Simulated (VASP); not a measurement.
Crystal: Si3B5.

```
Si B
1.0
     2.15794   -2.54746    0.00000
     2.15794    2.54746    0.00000
    -2.08850    0.00000    7.91946
Si B
3 5
Direct
  0.00740 0.99260 0.50000
  0.09898 0.60339 0.71138
  0.39661 0.90102 0.28862
  0.41062 0.33334 0.14411
  0.66666 0.58938 0.85589
  0.51390 0.11423 0.93007
  0.02092 0.97908 0.00000
  0.88577 0.48610 0.06993
```

| Property | Result |
| --- | --- |
| Program | VASP 6.6.1 |
| Task | relaxation of cell and atoms |
| Functional | PBE |
| Potentials or basis | VASP PAW PBE potentials, release 64 (Si, B) |
| Cutoff | 600 eV |
| k mesh | 10 × 10 × 4 |
| Occupations | gaussian, width 0.1 eV |
| Spin | no spin polarisation |

At the start: pressure 0.0 GPa; volume 10.88 Å³/atom.

Problem. How do energy, volume and symmetry change on relaxing?

Solution. Over 17 steps the energy falls by 2.2 meV/atom and the volume is 10.87 Å³/atom (-0.1 %); space group C2 (No. 5, to 0.1 Å) before and after.

The path:
```tsv
step	energy change (eV)	largest force (eV/Å)	pressure (GPa)	volume (Å³)
1	0.0000	0.0450	0.01	87.07
2	-0.0032	0.0469	0.02	87.08
3	-0.0069	0.0982	0.04	87.09
4	-0.0095	0.0670	0.00	87.13
5	-0.0107	0.1918	-0.05	87.19
6	-0.0122	0.1557	-0.12	87.19
7	-0.0137	0.1020	-0.27	87.22
8	-0.0149	0.0727	-0.08	87.08
9	-0.0159	0.0679	0.30	86.82
10	-0.0170	0.0429	0.13	86.91
11	-0.0175	0.0465	-0.13	87.05
12	-0.0175	0.0422	-0.10	87.03
13	-0.0177	0.0231	-0.01	86.98
14	-0.0177	0.0251	0.00	86.98
15	-0.0178	0.0124	0.01	86.96
16	-0.0179	0.0131	0.02	86.95
17	-0.0179	0.0069	0.00	86.96
```

Final structure:
```
Si B
1.0
     2.16223   -2.59095   -0.02810
     2.16223    2.59095   -0.02810
    -2.19428    0.00000    7.78981
Si B
3 5
Direct
  0.00389 0.99611 0.50000
  0.09200 0.61394 0.71086
  0.38606 0.90800 0.28914
  0.42235 0.33539 0.14523
  0.66461 0.57765 0.85477
  0.51573 0.10584 0.92726
  0.02206 0.97794 0.00000
  0.89416 0.48427 0.07274
```

Caveat: an odd number of electrons without spin polarisation forces a metal; a magnetic or distorted state may lie lower.

Timing: the PBE cell relaxation behind this (8 atoms in its input) needed 14 min of wall time on one MPI rank of Intel Xeon 6975P-C (Granite Rapids). The command was `mpirun -np 1 vasp_std > vasp.out`. The host was shared with other jobs, which can slow a run.
